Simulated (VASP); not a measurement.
Set up this calculation in VASP 6.6.1, as the native input.

```yaml
Task: relaxation of cell and atoms
Functional: r2SCAN
Potentials_or_basis: VASP PAW PBE potentials, release 64 (Hf_pv, N)
Cutoff: 660 eV
k_mesh: 13 × 13 × 13
Occupations: methfessel-paxton, width 0.05 eV
Spin: no spin polarisation
Dipole_correction: no
Further_INCAR_settings: ALGO = Normal; EDIFF = 1e-07; IBRION = 2; EDIFFG = -0.005; NSW = 60; ISIF = 3
```

HfN:

```
Hf N
1.0
     3.19047    0.00000    0.00000
     1.59523    2.76302    0.00000
     1.59523    0.92101    2.60500
Hf N
1 1
Direct
  0.00000 0.00000 0.00000
  0.50000 0.50000 0.50000
```

These files were run (other wordings do the same):

POSCAR

```
HfN
1.0
    3.1904660000      0.0000000000      0.0000000000
    1.5952330000      2.7630246059      0.0000000000
    1.5952330000      0.9210082020      2.6050045806
Hf N
1 1
Direct
    0.0000000000      0.0000000000      0.0000000000
    0.5000000000      0.5000000000      0.5000000000
```

INCAR.step1

```
SYSTEM = HfN
PREC = Accurate ; ENCUT = 660
ISMEAR = 1 ; SIGMA = 0.05
LREAL = .FALSE. ; LASPH = .TRUE.
NELM = 120 ; GGA = PE
ALGO = Normal ; EDIFF = 1E-5
LWAVE = .TRUE. ; LCHARG = .FALSE.
GGA_COMPAT = .FALSE. ; IBRION = 2
ISIF = 3 ; EDIFFG = -0.005
NELMIN = 4 ; NSW = 100
```

INCAR.step2

```
SYSTEM = HfN
PREC = Accurate ; ENCUT = 660
EDIFF = 1E-7 ; ISMEAR = 1
SIGMA = 0.05 ; LREAL = .FALSE.
LASPH = .TRUE. ; NELM = 120
ALGO = Normal ; ISIF = 3
LWAVE = .FALSE. ; LCHARG = .FALSE.
METAGGA = R2SCAN ; LMIXTAU = .TRUE.
IBRION = 2 ; NSW = 60
EDIFFG = -0.005 ; ISTART = 1
GGA_COMPAT = .FALSE. ; NELMIN = 4
```

KPOINTS

```
Automatic mesh
0
G
  13 13 13
  0 0 0
```

Potentials or basis: VASP PAW PBE potentials, release 64 (Hf_pv, N).

The run is started by

```bash
$ cat potpaw_PBE.64/Hf_pv/POTCAR potpaw_PBE.64/N/POTCAR > POTCAR
$ cp INCAR.step1 INCAR
$ mpirun -np 1 vasp_std > vasp.out
$ cp INCAR.step2 INCAR
$ mpirun -np 1 vasp_std > vasp.out
```

Results of the run:

| Item | Value |
| --- | --- |
| Relaxed volume | 11.48 Å³/atom |
| Relaxed cell | a = 3.190 Å, b = 3.190 Å, c = 3.190 Å, α = 60.00°, β = 60.00°, γ = 60.00° |
| Space group after relaxing (to 0.1 Å) | Fm-3m (No. 225) |
| Energy gained by relaxing | 0.0 meV/atom |
| Ionic steps | 3 |
| Pressure after relaxing | -0.1 GPa |
| Band gap on the k mesh | zero (an odd number of electrons rules out a gap without spin polarisation) |

Caveat: the PAW data sets were made with another functional, which shifts forces and pressure a little; spin-orbit coupling is left out, which moves the levels of the heavy elements; an odd number of electrons without spin polarisation forces a metal; a magnetic or distorted state may lie lower.

Run time: 9.3 min on 1 thread of Intel Xeon 8481C (shared host), peak memory 0.2 GiB.
